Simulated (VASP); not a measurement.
# MnCuO2 (C2/m) in VASP: a series of runs

The runs below take MnCuO2 through single point, with LDA+U.

Everything below comes from runs of VASP 6.6.1. Logs are shortened: lines on timing, memory, paths and dates and some standing lists are left out, and cuts for length are marked.

## 1. The cell of the first run

It takes space group C2/m (No. 12, monoclinic). The conventional cell has a = 5.530 Å, b = 2.884 Å, c = 5.898 Å, α = 90.00°, β = 104.60°, γ = 90.00°. Mn (site symmetry 2/m) has 6 O at 1.79 to 2.24 Å within 2.4 Å. Cu (site symmetry 2/m) has 2 O at 2.04 Å within 2.7 Å. O (site symmetry m) has 3 Mn at 1.79 to 2.24 Å and 1 Cu at 2.04 Å and 1 O at 2.12 Å within 2.4 Å.

## 2. Single point, LDA+U, collinear spin, ferromagnetic start

INCAR reads:

```
  ALGO = Normal
  EDIFF = 1E-6
  ENCUT = 520
  ISIF = 2
  ISMEAR = 0
  ISPIN = 2
  LASPH = True
  LCHARG = True
  LDAU = True
  LDAUJ = 0.9 0.9 0
  LDAUL = 2 2 -1
  LDAUPRINT = 1
  LDAUTYPE = 1
  LDAUU = 4 4 0
  LELF = True
  LMAXMIX = 4
  LORBIT = 11
  LREAL = False
  LVHAR = True
  LWAVE = False
  MAGMOM = 5 1 0 0
  NBANDS = 30
  NELM = 150
  PREC = Accurate
  SIGMA = 0.05
```

KPOINTS reads:

```
k-points
0
Gamma
  7 7 4
```

POSCAR reads:

```
MnCuO2
1.0
    2.7650002500     -1.4420001300      0.0000000000
    2.7650002500      1.4420001300      0.0000000000
   -1.4867101300      0.0000000000      5.7075505200
Mn Cu O
1 1 2
Direct
    0.0000000000      0.0000000000      0.0000000000
    0.5000000000      0.5000000000      0.5000000000
    0.4160000000      0.4160000000      0.1430000000
    0.5840000000      0.5840000000      0.8570000000
```

Potentials or basis: VASP PAW LDA potentials, release 64 (Mn_pv, Cu, O).

Run with:

```
> cat potpaw_LDA.64/Mn_pv/POTCAR potpaw_LDA.64/Cu/POTCAR potpaw_LDA.64/O/POTCAR > POTCAR
> mpirun -np 1 vasp_std > vasp.out
```

OUTCAR:

```text
EDIFF = 1E-6
   ENCUT = 520
   ISIF = 2
   ISMEAR = 0
   ISPIN = 2
   LASPH = True
   LORBIT = 11
   LREAL = False
   NELM = 150
   PREC = Accurate

 ion  position               nearest neighbor table
   1  0.000  0.000  0.000-   4 1.79   4 1.79   3 1.79   3 1.79   3 2.24   4 2.24
   2  0.500  0.500  0.500-   3 2.04   4 2.04
   3  0.416  0.416  0.143-   1 1.79   1 1.79   2 2.04   1 2.24
   4  0.584  0.584  0.857-   1 1.79   1 1.79   2 2.04   1 2.24

  LATTYP: Found a base centered monoclinic cell.
 ALAT       =     5.5300005000
 B/A-ratio  =     0.5215189872
 C/A-ratio  =     1.0665465668
 COS(beta)  =    -0.2520700851

  Lattice vectors:

 A1 = (   2.7650002500,  -1.4420001300,   0.0000000000)
 A2 = (   2.7650002500,   1.4420001300,   0.0000000000)
 A3 = (  -1.4867101300,   0.0000000000,   5.7075505200)

Analysis of symmetry for initial positions (statically):
=====================================================================
 Subroutine PRICEL returns:
 Original cell was already a primitive cell.

 Routine SETGRP: Setting up the symmetry group for a
 base centered monoclinic supercell.

 Subroutine GETGRP returns: Found  4 space group operations
 (whereof  4 operations were pure point group operations)
 out of a pool of  4 trial point group operations.

The static configuration has the point symmetry C_2h.

Analysis of symmetry for dynamics (positions and initial velocities):
=====================================================================
 Subroutine PRICEL returns:
 Original cell was already a primitive cell.

 Routine SETGRP: Setting up the symmetry group for a
 base centered monoclinic supercell.

 Subroutine GETGRP returns: Found  4 space group operations
 (whereof  4 operations were pure point group operations)
 out of a pool of  4 trial point group operations.

The dynamic configuration has the point symmetry C_2h.

Analysis of structural, dynamic, and magnetic symmetry:
=====================================================================
 Subroutine PRICEL returns:
 Original cell was already a primitive cell.

 Routine SETGRP: Setting up the symmetry group for a
 base centered monoclinic supercell.

 Subroutine GETGRP returns: Found  4 space group operations
 (whereof  4 operations were pure point group operations)
 out of a pool of  4 trial point group operations.

The overall configuration has the point symmetry C_2h.

 Subroutine INISYM returns: Found  4 space group operations
 (whereof  4 operations are pure point group operations),
 and found     1 'primitive' translations

----------------------------------------------------------------------------------------

                                     Primitive cell

  volume of cell :      45.5135

  direct lattice vectors                    reciprocal lattice vectors
     2.765000250 -1.442000130  0.000000000     0.180831810 -0.346740607  0.047103303
     2.765000250  1.442000130  0.000000000     0.180831810  0.346740607  0.047103303
    -1.486710130  0.000000000  5.707550520     0.000000000  0.000000000  0.175206509

  length of vectors
     3.118427610  3.118427610  5.898003048     0.393888199  0.393888199  0.175206509

  position of ions in fractional coordinates (direct lattice)
     0.000000000  0.000000000  0.000000000
     0.500000000  0.500000000  0.500000000
     0.416000000  0.416000000  0.143000000
     0.584000000  0.584000000  0.857000000

  ion indices of the primitive-cell ions
   primitive index   ion index
                 1           1
                 2           2
                 3           3
                 4           4

----------------------------------------------------------------------------------------

 KPOINTS: k-points

Automatic generation of k-mesh.
 Grid dimensions read from file:
 generate k-points for:    7    7    4
[... 75 lines left out ...]
   NELECT =      36.0000    total number of electrons
   NUPDOWN=      -1.0000    fix difference up-down
   EMIN   =  10.00;   EMAX   =-10.00  energy-range for DOS
   EFERMI =   0.00;   METHOD = LEGACY
   ISMEAR =     0;   SIGMA  =   0.05  broadening in eV -4-tet -1-fermi 0-gaus
   EFERMI_NEDOS =   21; number of points for ismear=-14 and -15
   IALGO  =     38    algorithm
   IMIX   =      4    mixing-type and parameters
     AMIX     =   0.40;   BMIX     =  1.00
     AMIX_MAG =   1.60;   BMIX_MAG =  1.00
  volume/ion in A,a.u.               =      11.38        76.79
  Fermi-wavevector in a.u.,A,eV,Ry     =   1.514011  2.861065 31.187657  2.292228
  Thomas-Fermi vector in A             =   2.623725
   LORBIT       =     11    0 simple, 1 ext, 2 COOP (PROOUT), +10 PAW based schemes
 LDA+U is selected, type is set to LDAUTYPE =  1
   angular momentum for each species LDAUL =     2    2   -1
   U (eV)           for each species LDAUU =   4.0  4.0  0.0
   J (eV)           for each species LDAUJ =   0.9  0.9  0.0
   GGA     = CA    functional components
   LHFCALC =     F    Hartree Fock is set to
   AEXX    =    0.0000 exact exchange contribution
   IVDW    =     0    specifies the selected vdW correction
   LEPSILON=     F    determine dielectric tensor
   LRPA    =     F    only Hartree local field effects (RPA)
 spin polarized calculation
 Gauss-broadening in eV      SIGMA  =   0.05
  energy-cutoff  :      520.00
  volume of cell :       45.51
 maximum number of plane-waves:      1247
   NGX = 11   NGY = 11   NGZ = 21

atom =   1  type =  1  l = 2

 onsite density matrix

spin component  1

  0.7857  0.2267  0.0000  0.0000  0.0000
  0.2267  0.6518  0.0000  0.0000  0.0000
  0.0000  0.0000  0.9513 -0.0093 -0.0013
  0.0000  0.0000 -0.0093  0.9559 -0.0007
  0.0000  0.0000 -0.0013 -0.0007  0.9638

spin component  2

  0.1954 -0.1479  0.0000  0.0000  0.0000
 -0.1479  0.2724  0.0000  0.0000  0.0000
  0.0000  0.0000  0.0716  0.0019  0.0199
  0.0000  0.0000  0.0019  0.1038  0.0433
  0.0000  0.0000  0.0199  0.0433  0.1413

 occupancies and eigenvectors

  o =  0.0622  v =  0.0000  0.0000  0.0000  0.0000  0.0000  0.0000  0.0000  0.8097  0.4048 -0.4249      0.0000  0.0000  0.0000  0.0000  0.0000  0.0000  0.0000  0.0000  0.0000  0.0000
  o =  0.0810  v =  0.0000  0.0000  0.0000  0.0000  0.0000 -0.7912 -0.6116  0.0000  0.0000  0.0000      0.0000  0.0000  0.0000  0.0000  0.0000  0.0000  0.0000  0.0000  0.0000  0.0000
  o =  0.0817  v =  0.0000  0.0000  0.0000  0.0000  0.0000  0.0000  0.0000  0.5607 -0.7473  0.3566      0.0000  0.0000  0.0000  0.0000  0.0000  0.0000  0.0000  0.0000  0.0000  0.0000
  o =  0.1728  v =  0.0000  0.0000  0.0000  0.0000  0.0000  0.0000  0.0000 -0.1732 -0.5270 -0.8320      0.0000  0.0000  0.0000  0.0000  0.0000  0.0000  0.0000  0.0000  0.0000  0.0000
  o =  0.3867  v =  0.0000  0.0000  0.0000  0.0000  0.0000 -0.6116  0.7912  0.0000  0.0000  0.0000      0.0000  0.0000  0.0000  0.0000  0.0000  0.0000  0.0000  0.0000  0.0000  0.0000
  o =  0.4824  v =  0.5986 -0.8011  0.0000  0.0000  0.0000  0.0000  0.0000  0.0000  0.0000  0.0000      0.0000  0.0000  0.0000  0.0000  0.0000  0.0000  0.0000  0.0000  0.0000  0.0000
  o =  0.9439  v =  0.0000  0.0000  0.7851  0.6150  0.0726  0.0000  0.0000  0.0000  0.0000  0.0000      0.0000  0.0000  0.0000  0.0000  0.0000  0.0000  0.0000  0.0000  0.0000  0.0000
  o =  0.9551  v = -0.8011 -0.5986  0.0000  0.0000  0.0000  0.0000  0.0000  0.0000  0.0000  0.0000      0.0000  0.0000  0.0000  0.0000  0.0000  0.0000  0.0000  0.0000  0.0000  0.0000
  o =  0.9631  v =  0.0000  0.0000 -0.5636  0.7581 -0.3281  0.0000  0.0000  0.0000  0.0000  0.0000      0.0000  0.0000  0.0000  0.0000  0.0000  0.0000  0.0000  0.0000  0.0000  0.0000
  o =  0.9640  v =  0.0000  0.0000 -0.2568  0.2167  0.9419  0.0000  0.0000  0.0000  0.0000  0.0000      0.0000  0.0000  0.0000  0.0000  0.0000  0.0000  0.0000  0.0000  0.0000  0.0000

atom =   2  type =  2  l = 2

 onsite density matrix

spin component  1

  0.9447 -0.0008  0.0000  0.0000  0.0000
 -0.0008  0.9573  0.0000  0.0000  0.0000
  0.0000  0.0000  0.8739  0.0065 -0.0033
  0.0000  0.0000  0.0065  0.9605 -0.0005
  0.0000  0.0000 -0.0033 -0.0005  0.9427

spin component  2

  0.9438  0.0008  0.0000  0.0000  0.0000
  0.0008  0.9568  0.0000  0.0000  0.0000
  0.0000  0.0000  0.8645  0.0021 -0.0017
  0.0000  0.0000  0.0021  0.9591 -0.0003
  0.0000  0.0000 -0.0017 -0.0003  0.9417

 occupancies and eigenvectors

  o =  0.8644  v =  0.0000  0.0000  0.0000  0.0000  0.0000  0.0000  0.0000  0.9995 -0.0221  0.0219      0.0000  0.0000  0.0000  0.0000  0.0000  0.0000  0.0000  0.0000  0.0000  0.0000
  o =  0.8732  v =  0.0000  0.0000  0.9962 -0.0736  0.0468  0.0000  0.0000  0.0000  0.0000  0.0000      0.0000  0.0000  0.0000  0.0000  0.0000  0.0000  0.0000  0.0000  0.0000  0.0000
  o =  0.9417  v =  0.0000  0.0000  0.0000  0.0000  0.0000  0.0000  0.0000  0.0215 -0.0178 -0.9996      0.0000  0.0000  0.0000  0.0000  0.0000  0.0000  0.0000  0.0000  0.0000  0.0000
  o =  0.9428  v =  0.0000  0.0000  0.0437 -0.0431 -0.9981  0.0000  0.0000  0.0000  0.0000  0.0000      0.0000  0.0000  0.0000  0.0000  0.0000  0.0000  0.0000  0.0000  0.0000  0.0000
  o =  0.9437  v =  0.0000  0.0000  0.0000  0.0000  0.0000 -0.9979  0.0642  0.0000  0.0000  0.0000      0.0000  0.0000  0.0000  0.0000  0.0000  0.0000  0.0000  0.0000  0.0000  0.0000
  o =  0.9447  v = -0.9978 -0.0668  0.0000  0.0000  0.0000  0.0000  0.0000  0.0000  0.0000  0.0000      0.0000  0.0000  0.0000  0.0000  0.0000  0.0000  0.0000  0.0000  0.0000  0.0000
  o =  0.9568  v =  0.0000  0.0000  0.0000  0.0000  0.0000  0.0642  0.9979  0.0000  0.0000  0.0000      0.0000  0.0000  0.0000  0.0000  0.0000  0.0000  0.0000  0.0000  0.0000  0.0000
  o =  0.9574  v = -0.0668  0.9978  0.0000  0.0000  0.0000  0.0000  0.0000  0.0000  0.0000  0.0000      0.0000  0.0000  0.0000  0.0000  0.0000  0.0000  0.0000  0.0000  0.0000  0.0000
  o =  0.9592  v =  0.0000  0.0000  0.0000  0.0000  0.0000  0.0000  0.0000  0.0225  0.9996 -0.0173      0.0000  0.0000  0.0000  0.0000  0.0000  0.0000  0.0000  0.0000  0.0000  0.0000
  o =  0.9610  v =  0.0000  0.0000  0.0755  0.9964 -0.0397  0.0000  0.0000  0.0000  0.0000  0.0000      0.0000  0.0000  0.0000  0.0000  0.0000  0.0000  0.0000  0.0000  0.0000  0.0000

 number of electron      35.9999998 magnetization       3.9716355

 Free energy of the ion-electron system (eV)
  ---------------------------------------------------
  ext. energy  EPLUGINS =         0.00000000
  ---------------------------------------------------
  free energy    TOTEN  =       -26.64982852 eV

  energy without entropy =      -26.64938903  energy(sigma->0) =      -26.64960878

 E-fermi :   5.6329     XC(G=0): -11.7500

 val. band max:        5.5978042736   @ k =   0.0000   0.0000   0.5000
 cond. band min:       5.6380165421   @ k =   0.1429   0.0000   0.0000
 fundamental gap:      0.0402122685
 Fermi energy:         5.6328670610

 spin component 1

 k-point     1 :       0.0000    0.0000    0.0000
  band No.  band energies     occupation
      1     -44.9612      1.00000
      2     -44.9213      1.00000
      3     -44.5509      1.00000
      4     -15.5730      1.00000
      5     -12.7503      1.00000
      6      -3.7282      1.00000
[... 1577 lines left out ...]
     29      22.0736      0.00000
     30      24.5471      0.00000

 [... further k-points ...]
[... 5 lines left out ...]
  --------------------------------------------------------------------------------------
  -------------------------------------------------------------------------------------
  Total        3.8184763      7.2301420     -0.2972202      0.0000000      0.0000000     -4.0439705
  in kB      134.4189332    254.5172232    -10.4628165      0.0000000      0.0000000   -142.3568358
  external PRESSURE =     126.1577800 kB  Pullay stress =       0.0000000 kB

 VOLUME and BASIS-vectors are now :
 -----------------------------------------------------------------------------
  energy-cutoff  :      520.00
  volume of cell :       45.51
      direct lattice vectors                 reciprocal lattice vectors
     2.765000250 -1.442000130  0.000000000     0.180831810 -0.346740607  0.047103303
     2.765000250  1.442000130  0.000000000     0.180831810  0.346740607  0.047103303
    -1.486710130  0.000000000  5.707550520     0.000000000  0.000000000  0.175206509

 POSITION                                       TOTAL-FORCE (eV/Angst)
 -----------------------------------------------------------------------------------
      0.00000      0.00000      0.00000         0.000000      0.000000      0.000000
      2.02165      0.00000      2.85378         0.000000     -0.000000      0.000000
      2.08788      0.00000      0.81618        -2.656742     -0.000000      5.926741
      1.95541      0.00000      4.89137         2.656742     -0.000000     -5.926741
 -----------------------------------------------------------------------------------
    total drift:                               -0.000000     -0.000000      0.000000

  FREE ENERGIE OF THE ION-ELECTRON SYSTEM (eV)
  ---------------------------------------------------
  free  energy   TOTEN  =       -26.6498285216 eV

  energy  without entropy=      -26.6493890340  energy(sigma->0) =      -26.64960878

 total charge

# of ion       s       p       d       tot
------------------------------------------
    1        0.378   6.489   5.056  11.923
    2        0.344   0.198   9.325   9.867
    3        1.560   3.505   0.000   5.065
    4        1.560   3.505   0.000   5.065
--------------------------------------------------
tot          3.842  13.697  14.381  31.919

 magnetization (x)

# of ion       s       p       d       tot
------------------------------------------
    1        0.049   0.035   3.520   3.604
    2        0.018   0.010   0.013   0.042
    3        0.006   0.064   0.000   0.071
    4        0.006   0.064   0.000   0.071
--------------------------------------------------
tot          0.081   0.174   3.533   3.787
```

It took 2.3 min on 1 thread of Intel Xeon Platinum 8259CL at 2.50GHz (Skylake/Cascade Lake), shared host; peak memory 0.24 GiB.

What came out:

```
Free energy                                           : -26.6498 eV
Pressure                                              : 12.6 GPa
Largest force                                         : 6.495 eV/Å
Band gap on the k mesh                                : zero (filled and empty bands overlap)
Net moment                                            : 3.97 μB per cell
Site moments                                          : Mn +3.60; Cu +0.04; O +0.07 μB
Valence electrons inside the program's atomic spheres : Mn 11.92; Cu 9.87; O 5.07
```

Forces on the atoms (eV/Å):
```
Mn   0.000  0.000  0.000
Cu   0.000  0.000  0.000
O   -2.657  0.000  5.927
O    2.657  0.000 -5.927
```

Eigenvalues of the final occupation matrices:
```csv
site,spin,trace,eigenvalues
site 1 d,1,4.31,0.48 0.94 0.96 0.96 0.96
site 1 d,2,0.78,0.06 0.08 0.08 0.17 0.39
site 2 d,1,4.68,0.87 0.94 0.94 0.96 0.96
site 2 d,2,4.67,0.86 0.94 0.94 0.96 0.96
```

Caveat: the stress differs along the axes, from -1 to 25 GPa; forces of over 1 eV/Å act on the atoms, so gaps and moduli don't describe the material at rest.

## 3. Single point, LDA+U, collinear spin, ferromagnetic start

INCAR reads:

```
SYSTEM = MnCuO2
ALGO = Normal
EDIFF = 1E-6
ENCUT = 520
GGA = CA
ISIF = 2
ISMEAR = 0
ISPIN = 2
LASPH = .TRUE.
LCHARG = .FALSE.
LDAU = .TRUE.
LDAUJ = 0.9 0.9 0
LDAUL = 2 2 -1
LDAUPRINT = 1
LDAUTYPE = 1
LDAUU = 4 4 0
LMAXMIX = 4
LORBIT = 11
LREAL = .FALSE.
LWAVE = .FALSE.
MAGMOM = 3.66 0.74 0.55 0.55
NBANDS = 30
NELM = 150
NUPDOWN = 6.6
PREC = Accurate
SIGMA = 0.05
```

KPOINTS reads:

```
k-points
0
G
  7 7 4
  0 0 0
```

POSCAR is that of step 2.

Potentials or basis: VASP PAW LDA potentials, release 64 (Mn_pv, Cu, O).

Run with:

```
> cat potpaw_LDA.64/Mn_pv/POTCAR potpaw_LDA.64/Cu/POTCAR potpaw_LDA.64/O/POTCAR > POTCAR
> mpirun -np 1 vasp_std > vasp.out
```

Wall time 3.1 min (1 thread of Intel Xeon Platinum 8259CL at 2.50GHz (Skylake/Cascade Lake), shared host); peak memory 0.24 GiB.

It converged, with:

```
Free energy                                           : -22.0973 eV
Pressure                                              : 30.6 GPa
Largest force                                         : 5.675 eV/Å
Net moment                                            : 6.60 μB per cell
Site moments                                          : Mn +4.00; Cu +0.91; O +0.47 μB
Valence electrons inside the program's atomic spheres : Mn 12.01; Cu 9.71; O 5.04
```

Forces on the atoms (eV/Å):
```
Mn   0.000  0.000  0.000
Cu   0.000  0.000  0.000
O   -2.680  0.000  5.002
O    2.680  0.000 -5.002
```

Stress tensor (GPa, compression positive):
```
 18.09   0.00 -14.18
  0.00  58.00   0.00
-14.18   0.00  15.67
```

Eigenvalues of the final occupation matrices:
| site | spin | trace | eigenvalues |
| --- | --- | --- | --- |
| site 1 d | 1 | 4.56 | 0.72 0.94 0.96 0.96 0.98 |
| site 1 d | 2 | 0.65 | 0.05 0.07 0.07 0.15 0.32 |
| site 2 d | 1 | 4.85 | 0.96 0.96 0.97 0.97 1.00 |
| site 2 d | 2 | 4.22 | 0.45 0.93 0.94 0.94 0.96 |

Caveat: the moment is held away from its start; the stress differs along the axes, from 16 to 58 GPa; the total moment is fixed, so each spin has its own Fermi level and the state may be an excited one; forces of over 1 eV/Å act on the atoms, so gaps and moduli don't describe the material at rest.

The gap in the log of VASP goes by the Fermi energy; the results here count the filled bands.